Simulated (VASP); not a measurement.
# ZrMn2N2 (P4/mbm) in VASP: single point with PBE

Aim: the single point of ZrMn2N2 with PBE.

Program: VASP 6.6.1. These are calculated values, not measurements. Logs are shortened: lines on timing, memory, paths and dates and some standing lists are left out, and cuts for length are marked.

**1. The cell of the first run**

Symmetry: P4/mbm, No. 127, tetragonal system. Conventional cell: a = 6.077 Å, b = 6.077 Å, c = 3.146 Å, α = 90.00°, β = 90.00°, γ = 90.00°. Within 3.0 Å of Zr (site symmetry 4/m) lie 4 N at 2.25 Å and 8 Mn at 2.80 Å. Within 2.9 Å of Mn (site symmetry m2m) lie 6 N at 2.18 to 2.52 Å and 1 Mn at 2.58 Å and 4 Zr at 2.80 Å. N (site symmetry m2m) has 6 Mn at 2.18 to 2.52 Å and 2 Zr at 2.25 Å and 1 N at 2.98 Å within 3.0 Å.

The cell was generated, and may not be a known phase.

**2. Single point, PBE, collinear spin, ferromagnetic start**

File INCAR:

```
  PREC = Accurate
  ENCUT = 520
  EDIFF = 1E-7
  ISMEAR = 0
  SIGMA = 0.15
  LREAL = False
  LASPH = True
  NELM = 150
  ALGO = Normal
  ISIF = 2
  LWAVE = False
  LCHARG = True
  ISPIN = 2
  MAGMOM = 0 0 4 4 4 4 0 0 0 0
  LORBIT = 11
  LMAXMIX = 4
  GGA = PE
  LELF = True
  LVHAR = True
  NBANDS = 63
```

File KPOINTS:

```
Automatic mesh
0
Gamma
  2 2 4
```

File POSCAR:

```
ZrMn2N2
1.0
    6.0770874306      0.0000000000      0.0000000000
    0.0000000000      6.0770874306      0.0000000000
    0.0000000000      0.0000000000      3.1460351927
Zr Mn N
2 4 4
Direct
    0.5000000000      0.5000000000      0.0000000000
    0.0000000000      0.0000000000      0.0000000000
    0.6499431478      0.1499431478      0.5000000000
    0.3500568522      0.8500568522      0.5000000000
    0.1499431478      0.3500568522      0.5000000000
    0.8500568522      0.6499431478      0.5000000000
    0.1736571842      0.6736571842      0.0000000000
    0.8263428158      0.3263428158      0.0000000000
    0.6736571842      0.8263428158      0.0000000000
    0.3263428158      0.1736571842      0.0000000000
```

Potentials or basis: VASP PAW PBE potentials, release 64 (Zr_sv, Mn_pv, N).

Run with:

```console
$ cat potpaw_PBE.64/Zr_sv/POTCAR potpaw_PBE.64/Mn_pv/POTCAR potpaw_PBE.64/N/POTCAR > POTCAR
$ mpirun -np 1 vasp_std > vasp.out
```

OUTCAR:

```text
PREC = Accurate
   ENCUT = 520
   EDIFF = 1E-7
   ISMEAR = 0
   LREAL = False
   LASPH = True
   NELM = 150
   ISIF = 2
   ISPIN = 2
   LORBIT = 11
   GGA = PE

 ion  position               nearest neighbor table
   1  0.500  0.500  0.000-   7 2.25   8 2.25   9 2.25  10 2.25   3 2.80   4 2.80   5 2.80   6 2.80
                             3 2.80   4 2.80   5 2.80   6 2.80
   2  0.000  0.000  0.000-   7 2.25   8 2.25   9 2.25  10 2.25   3 2.80   4 2.80   5 2.80   6 2.80
                             3 2.80   4 2.80   5 2.80   6 2.80
   3  0.650  0.150  0.500-   8 2.18   8 2.18   4 2.58   2 2.80   1 2.80   2 2.80   1 2.80
   4  0.350  0.850  0.500-   7 2.18   7 2.18   3 2.58   2 2.80   1 2.80   2 2.80   1 2.80
   5  0.150  0.350  0.500-  10 2.18  10 2.18   6 2.58   2 2.80   1 2.80   2 2.80   1 2.80
   6  0.850  0.650  0.500-   9 2.18   9 2.18   5 2.58   2 2.80   1 2.80   2 2.80   1 2.80
   7  0.174  0.674  0.000-   4 2.18   4 2.18   1 2.25   2 2.25
   8  0.826  0.326  0.000-   3 2.18   3 2.18   1 2.25   2 2.25
   9  0.674  0.826  0.000-   6 2.18   6 2.18   1 2.25   2 2.25
  10  0.326  0.174  0.000-   5 2.18   5 2.18   1 2.25   2 2.25

  LATTYP: Found a simple tetragonal cell.
 ALAT       =     6.0770874306
 C/A-ratio  =     0.5176879926

  Lattice vectors:

 A1 = (   6.0770874306,   0.0000000000,   0.0000000000)
 A2 = (   0.0000000000,   6.0770874306,   0.0000000000)
 A3 = (   0.0000000000,   0.0000000000,   3.1460351927)

Analysis of symmetry for initial positions (statically):
=====================================================================
 Subroutine PRICEL returns:
 Original cell was already a primitive cell.

 Routine SETGRP: Setting up the symmetry group for a
 simple tetragonal supercell.

 Subroutine GETGRP returns: Found 16 space group operations
 (whereof  8 operations were pure point group operations)
 out of a pool of 16 trial point group operations.

The static configuration has the point symmetry C_4h.
 The point group associated with its full space group is D_4h.

Analysis of symmetry for dynamics (positions and initial velocities):
=====================================================================
 Subroutine PRICEL returns:
 Original cell was already a primitive cell.

 Routine SETGRP: Setting up the symmetry group for a
 simple tetragonal supercell.

 Subroutine GETGRP returns: Found 16 space group operations
 (whereof  8 operations were pure point group operations)
 out of a pool of 16 trial point group operations.

The dynamic configuration has the point symmetry C_4h.
 The point group associated with its full space group is D_4h.

Analysis of structural, dynamic, and magnetic symmetry:
=====================================================================
 Subroutine PRICEL returns:
 Original cell was already a primitive cell.

 Routine SETGRP: Setting up the symmetry group for a
 simple tetragonal supercell.

 Subroutine GETGRP returns: Found 16 space group operations
 (whereof  8 operations were pure point group operations)
 out of a pool of 16 trial point group operations.

The overall configuration has the point symmetry C_4h.
 The point group associated with its full space group is D_4h.

 Subroutine INISYM returns: Found 16 space group operations
 (whereof  8 operations are pure point group operations),
 and found     1 'primitive' translations

----------------------------------------------------------------------------------------

                                     Primitive cell

  volume of cell :     116.1862

  direct lattice vectors                    reciprocal lattice vectors
     6.077087431  0.000000000  0.000000000     0.164552512  0.000000000  0.000000000
     0.000000000  6.077087431  0.000000000     0.000000000  0.164552512  0.000000000
     0.000000000  0.000000000  3.146035193     0.000000000  0.000000000  0.317860398

  length of vectors
     6.077087431  6.077087431  3.146035193     0.164552512  0.164552512  0.317860398

  position of ions in fractional coordinates (direct lattice)
     0.500000000  0.500000000  0.000000000
     0.000000000  0.000000000  0.000000000
     0.649943148  0.149943148  0.500000000
[... 66 lines left out ...]
 SYSTEM =  unknown system
   PREC   = accura    normal or accurate (medium, high low for compatibility)
   ISTART =      0    job   : 0-new  1-cont  2-samecut
   ICHARG =      2    charge: 1-file 2-atom 10-const
   ISPIN  =      2    spin polarized calculation?
   LNONCOLLINEAR =      F non collinear calculations
   LSORBIT =      F    spin-orbit coupling
   LASPH  =      T    aspherical Exc in radial PAW
   ENCUT  =  520.0 eV  38.22 Ry    6.18 a.u.  11.30 11.30  5.85*2*pi/ulx,y,z
   NELM   =    150;   NELMIN=  2; NELMDL= -5     # of ELM steps
   EDIFF  = 0.1E-06   stopping-criterion for ELM
   LREAL  =      F    real-space projection
   EDIFFG = 0.1E-05   stopping-criterion for IOM
   NSW    =      0    number of steps for IOM
   IBRION =     -1    ionic relax: 0-MD 1-quasi-New 2-CG
   NFREE  =      0    steps in history (QN), initial steepest desc. (CG)
   ISIF   =      2    stress and relaxation
   ISYM   =      2    0-nonsym 1-usesym 2-fastsym
   POTIM  = 0.5000    time-step for ionic-motion
   TEBEG  =    0.0;   TEEND  =   0.0 temperature during run
   PSTRESS=    0.0 pullay stress
   NELECT =      96.0000    total number of electrons
   NUPDOWN=      -1.0000    fix difference up-down
   EMIN   =  10.00;   EMAX   =-10.00  energy-range for DOS
   EFERMI =   0.00;   METHOD = LEGACY
   ISMEAR =     0;   SIGMA  =   0.15  broadening in eV -4-tet -1-fermi 0-gaus
   EFERMI_NEDOS =   21; number of points for ismear=-14 and -15
   IALGO  =     38    algorithm
   IMIX   =      4    mixing-type and parameters
     AMIX     =   0.40;   BMIX     =  1.00
     AMIX_MAG =   1.60;   BMIX_MAG =  1.00
  volume/ion in A,a.u.               =      11.62        78.41
  Fermi-wavevector in a.u.,A,eV,Ry     =   1.536198  2.902992 32.108427  2.359903
  Thomas-Fermi vector in A             =   2.642880
   LORBIT       =     11    0 simple, 1 ext, 2 COOP (PROOUT), +10 PAW based schemes
   GGA     = PE    functional components
   LHFCALC =     F    Hartree Fock is set to
   AEXX    =    0.0000 exact exchange contribution
   IVDW    =     0    specifies the selected vdW correction
   LEPSILON=     F    determine dielectric tensor
   LRPA    =     F    only Hartree local field effects (RPA)
 spin polarized calculation
 Gauss-broadening in eV      SIGMA  =   0.15
  energy-cutoff  :      520.00
  volume of cell :      116.19
 maximum number of plane-waves:      3150
 NGX is ok and might be reduce to    48
   NGX = 23   NGY = 23   NGZ = 11

 number of electron      95.9999941 magnetization      13.5290598

 Free energy of the ion-electron system (eV)
  ---------------------------------------------------
  ext. energy  EPLUGINS =         0.00000000
  ---------------------------------------------------
  free energy    TOTEN  =       -87.03909899 eV

  energy without entropy =      -86.96349360  energy(sigma->0) =      -87.00129629

 E-fermi :   9.2651     XC(G=0): -12.5119

 val. band max:        9.2603927440   @ k =   0.0000   0.0000   0.5000
 cond. band min:       9.2794552659   @ k =   0.0000   0.0000   0.5000
 fundamental gap:      0.0190625220
 Fermi energy:         9.2651168393

 spin component 1

 k-point     1 :       0.0000    0.0000    0.0000
  band No.  band energies     occupation
      1     -40.6282      1.00000
      2     -40.6243      1.00000
      3     -40.6136      1.00000
      4     -40.6136      1.00000
      5     -40.3418      1.00000
      6     -40.3287      1.00000
[... 556 lines left out ...]
     59      11.5272      0.00000
     60      11.5272      0.00000
 Fermi energy:         9.2651168393

 spin component 2

 k-point     1 :       0.0000    0.0000    0.0000
  band No.  band energies     occupation
      1     -39.0511      1.00000
      2     -39.0436      1.00000
      3     -36.9322      1.00000
      4     -36.9091      1.00000
      5     -36.8499      1.00000
      6     -36.8499      1.00000
[... 556 lines left out ...]
     59      12.3729      0.00000
     60      12.3729      0.00000
 [bands above 60 left out]

------------------------ aborting loop because EDIFF is reached ----------------------------------------

  FORCE on cell =-STRESS in cart. coord.  units (eV):
  Direction    XX          YY          ZZ          XY          YZ          ZX
  --------------------------------------------------------------------------------------
  -------------------------------------------------------------------------------------
  Total       -0.0506032     -0.0506032      0.1850138     -0.0000000      0.0000000     -0.0000000
  in kB       -0.6978046     -0.6978046      2.5512916     -0.0000000      0.0000000     -0.0000000
  external PRESSURE =       0.3852275 kB  Pullay stress =       0.0000000 kB

 VOLUME and BASIS-vectors are now :
 -----------------------------------------------------------------------------
  energy-cutoff  :      520.00
  volume of cell :      116.19
      direct lattice vectors                 reciprocal lattice vectors
     6.077087431  0.000000000  0.000000000     0.164552512  0.000000000  0.000000000
     0.000000000  6.077087431  0.000000000     0.000000000  0.164552512  0.000000000
     0.000000000  0.000000000  3.146035193     0.000000000  0.000000000  0.317860398

 POSITION                                       TOTAL-FORCE (eV/Angst)
 -----------------------------------------------------------------------------------
      3.03854      3.03854      0.00000         0.000000      0.000000      0.000000
      0.00000      0.00000      0.00000         0.000000      0.000000      0.000000
      3.94976      0.91122      1.57302         0.033665      0.033665      0.000000
      2.12733      5.16587      1.57302        -0.033665     -0.033665      0.000000
      0.91122      2.12733      1.57302         0.033665     -0.033665      0.000000
      5.16587      3.94976      1.57302        -0.033665      0.033665     -0.000000
      1.05533      4.09387      0.00000         0.004206      0.004206      0.000000
      5.02176      1.98321      0.00000        -0.004206     -0.004206     -0.000000
      4.09387      5.02176      0.00000         0.004206     -0.004206     -0.000000
      1.98321      1.05533      0.00000        -0.004206      0.004206      0.000000
 -----------------------------------------------------------------------------------
    total drift:                                0.000000     -0.000000      0.000000

  FREE ENERGIE OF THE ION-ELECTRON SYSTEM (eV)
  ---------------------------------------------------
  free  energy   TOTEN  =       -87.0390989851 eV

  energy  without entropy=      -86.9634935953  energy(sigma->0) =      -87.00129629

 total charge

# of ion       s       p       d       tot
------------------------------------------
    1        2.209   6.035   1.772  10.016
    2        2.209   6.035   1.772  10.016
    3        0.267   6.218   5.072  11.556
    4        0.267   6.218   5.072  11.556
    5        0.267   6.218   5.072  11.556
    6        0.267   6.218   5.072  11.556
    7        1.264   2.346   0.000   3.610
    8        1.264   2.346   0.000   3.610
    9        1.264   2.346   0.000   3.610
   10        1.264   2.346   0.000   3.610
--------------------------------------------------
tot         10.539  46.325  23.832  80.696

 magnetization (x)

# of ion       s       p       d       tot
------------------------------------------
    1       -0.014  -0.004  -0.197  -0.215
    2       -0.014  -0.004  -0.197  -0.215
    3        0.035   0.019   3.288   3.343
    4        0.035   0.019   3.288   3.343
    5        0.035   0.019   3.288   3.343
    6        0.035   0.019   3.288   3.343
    7        0.028   0.027   0.000   0.055
    8        0.028   0.027   0.000   0.055
    9        0.028   0.027   0.000   0.055
   10        0.028   0.027   0.000   0.055
--------------------------------------------------
tot          0.224   0.175  12.759  13.158
```

Wall time 4.2 min (1 thread of AMD EPYC 7R43 (Zen 3), shared host); peak memory 0.28 GiB.

Results:

```
Free energy                                           : -87.0391 eV
Pressure                                              : 0.0 GPa
Largest force                                         : 0.048 eV/Å
Net moment                                            : 13.53 μB per cell
Site moments                                          : Zr -0.21; Mn +3.34; N +0.06 μB
Valence electrons inside the program's atomic spheres : Zr 10.02; Mn 11.56; N 3.61
```

Forces in eV/Å, atoms in the order of the input:
```
Zr   0.000  0.000  0.000
Zr   0.000  0.000  0.000
Mn   0.034  0.034  0.000
Mn  -0.034 -0.034  0.000
Mn   0.034 -0.034  0.000
Mn  -0.034  0.034  0.000
N    0.004  0.004  0.000
N   -0.004 -0.004  0.000
N    0.004 -0.004  0.000
N   -0.004  0.004  0.000
```

Stress tensor (GPa, compression positive):
```
-0.07  0.00  0.00
 0.00 -0.07  0.00
 0.00  0.00  0.26
```

Levels at points of the mesh, in eV from the Fermi level:
Spin up:
| k point | band 52 | band 53 | band 54 | band 55 | band 56 | band 57 |
| --- | --- | --- | --- | --- | --- | --- |
| (0.00, 0.00, 0.00) | -0.53 | -0.29 | -0.29 | -0.24 | 0.57 | 0.57 |
| (0.50, 0.00, 0.00) | -1.17 | -0.29 | -0.29 | -0.13 | -0.13 | 0.98 |
| (0.50, 0.50, 0.00) | -0.91 | -0.31 | -0.31 | -0.30 | -0.30 | 0.80 |
| (0.00, 0.00, 0.50) | -1.21 | -0.36 | 0.39 | 0.39 | 1.03 | 1.03 |
| (0.50, 0.00, 0.50) | -0.85 | -0.66 | -0.66 | 0.91 | 0.91 | 0.94 |
| (0.50, 0.50, 0.50) | -0.33 | -0.29 | -0.29 | 0.13 | 0.13 | 0.64 |
Spin down:
```tsv
k point	band 38	band 39	band 40	band 41	band 42	band 43	band 44	band 45	band 46	band 47
(0.00, 0.00, 0.00)	-2.22	-0.63	-0.05	0.58	0.58	0.59	0.98	1.00	1.00	1.00
(0.50, 0.00, 0.00)	-2.31	-0.21	-0.21	0.44	0.44	0.45	0.45	0.88	0.88	1.15
(0.50, 0.50, 0.00)	-2.61	-0.49	-0.49	0.09	0.09	0.56	0.56	0.76	0.76	1.28
(0.00, 0.00, 0.50)	-1.86	-0.94	-0.15	0.00	0.00	0.01	0.61	1.13	1.20	1.34
(0.50, 0.00, 0.50)	-1.51	-0.91	-0.91	0.05	0.05	0.63	0.63	1.13	1.13	1.67
(0.50, 0.50, 0.50)	-1.47	-0.63	-0.63	-0.50	-0.50	0.96	0.96	1.38	1.38	1.49
```

Caveat: the k points lie up to 0.52 Å⁻¹ apart; the run started ferromagnetic, and an antiferromagnetic order may lie lower in energy. With open d or f shells a metallic result of PBE can be an artefact of self-interaction; +U or a hybrid may open a gap.
